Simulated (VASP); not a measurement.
# Cd2HgTe3 (P3m1) in VASP: a series of runs

Cd2HgTe3 is run at these levels: PBE; tasks: single point.

Program: VASP 6.6.1. These are calculated values, not measurements. Logs are shortened: lines on timing, memory, paths and dates and some standing lists are left out, and cuts for length are marked.

### Step 1. The cell of the first run

The structure is trigonal, space group P3m1 (No. 156). The conventional cell has a = 4.689 Å, b = 4.689 Å, c = 11.463 Å, α = 90.00°, β = 90.00°, γ = 120.00°. Cd (site symmetry 3m) has 4 Te at 2.86 to 2.87 Å within 3.8 Å. Within 3.8 Å of Cd (site symmetry 3m) lie 4 Te at 2.87 Å. Hg (site symmetry 3m) has 4 Te at 2.87 to 2.88 Å within 3.8 Å. Te (site symmetry 3m) has 1 Cd at 2.86 Å and 3 Hg at 2.87 Å within 3.8 Å. Te (site symmetry 3m) has 3 Cd at 2.87 Å and 1 Hg at 2.88 Å within 3.8 Å. Te (site symmetry 3m) has 4 Cd at 2.87 Å within 3.8 Å.

### Step 2. Single point, PBE

INCAR

```
  ALGO = Normal
  EDIFF = 1E-6
  ENCUT = 520
  GGA = PE
  ISIF = 2
  ISMEAR = 0
  LASPH = True
  LCHARG = False
  LREAL = False
  LWAVE = False
  NBANDS = 36
  NELM = 80
  PREC = Accurate
  SIGMA = 0.1
```

KPOINTS

```
k-points
0
Gamma
  6 6 2
```

POSCAR

```
Cd2HgTe3
1.0
    4.6890984396      0.0000000000      0.0000000000
   -2.3445492198      4.0608783696      0.0000000000
    0.0000000000      0.0000000000     11.4630877268
Cd Hg Te
2 1 3
Direct
    0.0000000000      0.0000000000      0.0006636361
    0.6666666667      0.3333333333      0.3332896868
    0.3333333333      0.6666666667      0.6666767258
    0.0000000000      0.0000000000      0.7508547845
    0.3333333333      0.6666666667      0.4155319986
    0.6666666667      0.3333333333      0.0829831682
```

Potentials or basis: VASP PAW PBE potentials, release 64 (Cd, Hg, Te).

Started as:

```bash
cat potpaw_PBE.64/Cd/POTCAR potpaw_PBE.64/Hg/POTCAR potpaw_PBE.64/Te/POTCAR > POTCAR
mpirun -np 1 vasp_std > vasp.out
```

OUTCAR:

```text
EDIFF = 1E-6
   ENCUT = 520
   GGA = PE
   ISIF = 2
   ISMEAR = 0
   LASPH = True
   LREAL = False
   NELM = 80
   PREC = Accurate

 ion  position               nearest neighbor table
   1  0.000  0.000  0.001-   4 2.86   6 2.87   6 2.87   6 2.87
   2  0.667  0.333  0.333-   5 2.87   5 2.87   5 2.87   6 2.87
   3  0.333  0.667  0.667-   4 2.87   4 2.87   4 2.87   5 2.88
   4  0.000  0.000  0.751-   1 2.86   3 2.87   3 2.87   3 2.87
   5  0.333  0.667  0.416-   2 2.87   2 2.87   2 2.87   3 2.88
   6  0.667  0.333  0.083-   1 2.87   1 2.87   1 2.87   2 2.87

  LATTYP: Found a hexagonal cell.
 ALAT       =     4.6890984396
 C/A-ratio  =     2.4446250968

  Lattice vectors:

 A1 = (   4.6890984396,   0.0000000000,   0.0000000000)
 A2 = (  -2.3445492198,   4.0608783696,   0.0000000000)
 A3 = (   0.0000000000,   0.0000000000,  11.4630877268)

Analysis of symmetry for initial positions (statically):
=====================================================================
 Subroutine PRICEL returns:
 Original cell was already a primitive cell.

 Routine SETGRP: Setting up the symmetry group for a
 hexagonal supercell.

 Subroutine GETGRP returns: Found  6 space group operations
 (whereof  6 operations were pure point group operations)
 out of a pool of 24 trial point group operations.

The static configuration has the point symmetry C_3v.

Analysis of symmetry for dynamics (positions and initial velocities):
=====================================================================
 Subroutine PRICEL returns:
 Original cell was already a primitive cell.

 Routine SETGRP: Setting up the symmetry group for a
 hexagonal supercell.

 Subroutine GETGRP returns: Found  6 space group operations
 (whereof  6 operations were pure point group operations)
 out of a pool of 24 trial point group operations.

The dynamic configuration has the point symmetry C_3v.

 Subroutine INISYM returns: Found  6 space group operations
 (whereof  6 operations are pure point group operations),
 and found     1 'primitive' translations

----------------------------------------------------------------------------------------

                                     Primitive cell

  volume of cell :     218.2785

  direct lattice vectors                    reciprocal lattice vectors
     4.689098440  0.000000000  0.000000000     0.213260611  0.123126071  0.000000000
    -2.344549220  4.060878370  0.000000000     0.000000000  0.246252143  0.000000000
     0.000000000  0.000000000 11.463087727     0.000000000  0.000000000  0.087236530

  length of vectors
     4.689098440  4.689098440 11.463087727     0.246252143  0.246252143  0.087236530

  position of ions in fractional coordinates (direct lattice)
     0.000000000  0.000000000  0.000663636
     0.666666667  0.333333333  0.333289687
     0.333333333  0.666666667  0.666676726
     0.000000000  0.000000000  0.750854784
     0.333333333  0.666666667  0.415531999
     0.666666667  0.333333333  0.082983168

  ion indices of the primitive-cell ions
   primitive index   ion index
                 1           1
                 2           2
                 3           3
                 4           4
                 5           5
                 6           6

----------------------------------------------------------------------------------------

 KPOINTS: k-points

Automatic generation of k-mesh.
 Grid dimensions read from file:
 generate k-points for:    6    6    2

 Generating k-lattice:

  Cartesian coordinates                     Fractional coordinates (reciprocal lattice)
     0.035543435  0.020521012  0.000000000     0.166666667  0.000000000  0.000000000
     0.000000000  0.041042024  0.000000000     0.000000000  0.166666667  0.000000000
     0.000000000  0.000000000  0.043618265     0.000000000  0.000000000  0.500000000

  Length of vectors
     0.041042024  0.041042024  0.043618265

  Shift w.r.t. Gamma in fractional coordinates (k-lattice)
     0.000000000  0.000000000  0.000000000

 Subroutine IBZKPT returns following result:
 ===========================================

 Found     14 irreducible k-points:

 Following reciprocal coordinates:
            Coordinates               Weight
  0.000000  0.000000  0.000000      1.000000
  0.166667 -0.000000  0.000000      6.000000
  0.333333 -0.000000  0.000000      6.000000
  0.500000 -0.000000  0.000000      3.000000
  0.166667  0.166667  0.000000      6.000000
  0.333333  0.166667  0.000000     12.000000
  0.333333  0.333333  0.000000      2.000000
  0.000000  0.000000  0.500000      1.000000
  0.166667 -0.000000  0.500000      6.000000
  0.333333 -0.000000  0.500000      6.000000
  0.500000 -0.000000  0.500000      3.000000
  0.166667  0.166667  0.500000      6.000000
  0.333333  0.166667  0.500000     12.000000
  0.333333  0.333333  0.500000      2.000000
   k-points           NKPTS =     14   k-points in BZ     NKDIM =     14   number of bands    NBANDS=     36
   number of dos      NEDOS =    301   number of ions     NIONS =      6
   total plane-waves  NPLWV = 116640
   dimension x,y,z NGX =    36 NGY =   36 NGZ =   90
   dimension x,y,z NGXF=    72 NGYF=   72 NGZF=  180
   ions per type =               2   1   3
   NGX,Y,Z   is equivalent  to a cutoff of  12.76, 12.76, 13.05 a.u.
   NGXF,Y,Z  is equivalent  to a cutoff of  25.53, 25.53, 26.10 a.u.
 SYSTEM =  unknown system
   PREC   = accura    normal or accurate (medium, high low for compatibility)
   ISTART =      0    job   : 0-new  1-cont  2-samecut
   ICHARG =      2    charge: 1-file 2-atom 10-const
   ISPIN  =      1    spin polarized calculation?
   LNONCOLLINEAR =      F non collinear calculations
   LSORBIT =      F    spin-orbit coupling
   LASPH  =      T    aspherical Exc in radial PAW
   ENCUT  =  520.0 eV  38.22 Ry    6.18 a.u.   8.72  8.72 21.31*2*pi/ulx,y,z
   NELM   =     80;   NELMIN=  2; NELMDL= -5     # of ELM steps
   EDIFF  = 0.1E-05   stopping-criterion for ELM
   LREAL  =      F    real-space projection
   EDIFFG = 0.1E-04   stopping-criterion for IOM
   NSW    =      0    number of steps for IOM
   IBRION =     -1    ionic relax: 0-MD 1-quasi-New 2-CG
   NFREE  =      0    steps in history (QN), initial steepest desc. (CG)
   ISIF   =      2    stress and relaxation
   ISYM   =      2    0-nonsym 1-usesym 2-fastsym
   POTIM  = 0.5000    time-step for ionic-motion
   TEBEG  =    0.0;   TEEND  =   0.0 temperature during run
   PSTRESS=    0.0 pullay stress
   NELECT =      54.0000    total number of electrons
   NUPDOWN=      -1.0000    fix difference up-down
   EMIN   =  10.00;   EMAX   =-10.00  energy-range for DOS
   EFERMI =   0.00;   METHOD = LEGACY
   ISMEAR =     0;   SIGMA  =   0.10  broadening in eV -4-tet -1-fermi 0-gaus
   EFERMI_NEDOS =   21; number of points for ismear=-14 and -15
   IALGO  =     38    algorithm
   IMIX   =      4    mixing-type and parameters
     AMIX     =   0.40;   BMIX     =  1.00
     AMIX_MAG =   1.60;   BMIX_MAG =  1.00
  volume/ion in A,a.u.               =      36.38       245.50
  Fermi-wavevector in a.u.,A,eV,Ry     =   1.027706  1.942084 14.370210  1.056181
  Thomas-Fermi vector in A             =   2.161665
   LORBIT       =      0    0 simple, 1 ext, 2 COOP (PROOUT), +10 PAW based schemes
   GGA     = PE    functional components
   LHFCALC =     F    Hartree Fock is set to
   AEXX    =    0.0000 exact exchange contribution
   IVDW    =     0    specifies the selected vdW correction
   LEPSILON=     F    determine dielectric tensor
   LRPA    =     F    only Hartree local field effects (RPA)
 non-spin polarized calculation
 Gauss-broadening in eV      SIGMA  =   0.10
  energy-cutoff  :      520.00
  volume of cell :      218.28
 maximum number of plane-waves:      5894
 NGX is ok and might be reduce to    36

 number of electron      53.9999993 magnetization

 Free energy of the ion-electron system (eV)
  ---------------------------------------------------
  ext. energy  EPLUGINS =         0.00000000
  ---------------------------------------------------
  free energy    TOTEN  =       -13.24794072 eV

  energy without entropy =      -13.24542859  energy(sigma->0) =      -13.24668466

 E-fermi :   2.0228     XC(G=0):  -8.3300

 val. band max:        1.9889572219   @ k =   0.0000   0.0000   0.0000
 cond. band min:       2.8768422690   @ k =   0.0000   0.0000   0.5000
 fundamental gap:      0.8878850470
 Fermi energy:         2.0228254770

 k-point     1 :       0.0000    0.0000    0.0000
  band No.  band energies     occupation
      1      -9.1072      2.00000
      2      -8.8105      2.00000
      3      -8.7492      2.00000
      4      -6.2403      2.00000
      5      -6.2403      2.00000
      6      -6.2114      2.00000
[... 28 lines left out ...]
     35       7.0455      0.00000
     36       7.1985      0.00000

 k-point     2 :       0.1667   -0.0000    0.0000
  band No.  band energies     occupation
      1      -9.0180      2.00000
      2      -8.7559      2.00000
      3      -8.7049      2.00000
      4      -6.2234      2.00000
      5      -6.2004      2.00000
      6      -6.1970      2.00000
[... 28 lines left out ...]
     35       6.9458      0.00000
     36       7.3697      0.00000

 k-point     3 :       0.3333   -0.0000    0.0000
  band No.  band energies     occupation
      1      -8.8207      2.00000
      2      -8.6583      2.00000
      3      -8.6176      2.00000
      4      -6.1933      2.00000
      5      -6.1810      2.00000
      6      -6.1548      2.00000
[... 28 lines left out ...]
     35       7.5928      0.00000
     36       7.8652      0.00000

 k-point     4 :       0.5000   -0.0000    0.0000
  band No.  band energies     occupation
      1      -8.6907      2.00000
      2      -8.6434      2.00000
      3      -8.5692      2.00000
      4      -6.1808      2.00000
      5      -6.1736      2.00000
      6      -6.1387      2.00000
[... 28 lines left out ...]
     35       7.8886      0.00000
     36       8.3500      0.00000

 k-point     5 :       0.1667    0.1667    0.0000
  band No.  band energies     occupation
      1      -8.8742      2.00000
      2      -8.6764      2.00000
      3      -8.6427      2.00000
      4      -6.2011      2.00000
      5      -6.1808      2.00000
      6      -6.1697      2.00000
[... 265 lines left out ...]
 k-point    12 :       0.1667    0.1667    0.5000
  band No.  band energies     occupation
      1      -8.8440      2.00000
      2      -8.7519      2.00000
      3      -8.5981      2.00000
      4      -6.2018      2.00000
      5      -6.1815      2.00000
      6      -6.1698      2.00000
[... 28 lines left out ...]
     35       7.5980      0.00000
     36       7.6709      0.00000

 k-point    13 :       0.3333    0.1667    0.5000
  band No.  band energies     occupation
      1      -8.6958      2.00000
      2      -8.6362      2.00000
      3      -8.5736      2.00000
      4      -6.1808      2.00000
      5      -6.1651      2.00000
      6      -6.1513      2.00000
[... 28 lines left out ...]
     35       7.7032      0.00000
     36       7.8833      0.00000

 k-point    14 :       0.3333    0.3333    0.5000
  band No.  band energies     occupation
      1      -8.6226      2.00000
      2      -8.6002      2.00000
      3      -8.5886      2.00000
      4      -6.1714      2.00000
      5      -6.1561      2.00000
      6      -6.1552      2.00000
[... 28 lines left out ...]
     35       7.4788      0.00000
     36       7.5054      0.00000

------------------------ aborting loop because EDIFF is reached ----------------------------------------

  FORCE on cell =-STRESS in cart. coord.  units (eV):
  Direction    XX          YY          ZZ          XY          YZ          ZX
  --------------------------------------------------------------------------------------
  -------------------------------------------------------------------------------------
  Total        0.2186653      0.2186653      0.2138451      0.0000000      0.0000000      0.0000000
  in kB        1.6050163      1.6050163      1.5696363      0.0000000      0.0000000      0.0000000
  external PRESSURE =       1.5932230 kB  Pullay stress =       0.0000000 kB

 VOLUME and BASIS-vectors are now :
 -----------------------------------------------------------------------------
  energy-cutoff  :      520.00
  volume of cell :      218.28
      direct lattice vectors                 reciprocal lattice vectors
     4.689098440  0.000000000  0.000000000     0.213260611  0.123126071  0.000000000
    -2.344549220  4.060878370  0.000000000     0.000000000  0.246252143  0.000000000
     0.000000000  0.000000000 11.463087727     0.000000000  0.000000000  0.087236530

 POSITION                                       TOTAL-FORCE (eV/Angst)
 -----------------------------------------------------------------------------------
      0.00000      0.00000      0.00761        -0.000000     -0.000000     -0.000398
      2.34455      1.35363      3.82053         0.000000      0.000000     -0.000839
     -0.00000      2.70725      7.64217         0.000000     -0.000000      0.001060
      0.00000      0.00000      8.60711         0.000000     -0.000000     -0.011332
     -0.00000      2.70725      4.76328        -0.000000      0.000000      0.007777
      2.34455      1.35363      0.95124         0.000000      0.000000      0.003732
 -----------------------------------------------------------------------------------
    total drift:                                0.000001     -0.000000      0.000168

  FREE ENERGIE OF THE ION-ELECTRON SYSTEM (eV)
  ---------------------------------------------------
  free  energy   TOTEN  =       -13.2479407205 eV

  energy  without entropy=      -13.2454285939  energy(sigma->0) =      -13.24668466
```

Run time: 1.9 min. Hardware: 1 thread of Intel Xeon Platinum 8259CL at 2.50GHz (Skylake/Cascade Lake), shared host; peak memory 0.39 GiB.

Results:

```
Free energy            : -13.2479 eV
Pressure               : 0.2 GPa
Largest force          : 0.011 eV/Å
Band gap on the k mesh : zero (filled and empty bands touch)
```

Forces on the atoms (eV/Å):
```
Cd   0.000  0.000  0.000
Cd   0.000  0.000 -0.001
Hg   0.000  0.000  0.001
Te   0.000  0.000 -0.011
Te   0.000  0.000  0.008
Te   0.000  0.000  0.004
```

Levels at points of the mesh, in eV from the Fermi level:
| k point | band 24 | band 25 | band 26 | band 27 | band 28 | band 29 | band 30 | band 31 |
| --- | --- | --- | --- | --- | --- | --- | --- | --- |
| (0.00, 0.00, 0.00) | -0.61 | -0.09 | -0.05 | -0.03 | -0.03 | 1.31 | 1.62 | 4.47 |
| (0.50, 0.00, 0.00) | -1.71 | -1.55 | -1.17 | -1.04 | 1.93 | 2.48 | 2.51 | 2.67 |
| (0.00, 0.00, 0.50) | -0.40 | -0.40 | -0.15 | -0.15 | 0.85 | 1.50 | 1.54 | 4.46 |
| (0.50, 0.00, 0.50) | -1.65 | -1.58 | -0.80 | -0.80 | 1.26 | 2.53 | 2.65 | 3.53 |

Caveat: semilocal functionals underestimate gaps, and a narrow one can read as zero; spin-orbit coupling is left out, which moves the levels of the heavy elements.

[end of part 1 of 2]

The gap in the log of VASP goes by the Fermi energy; the results here count the filled bands.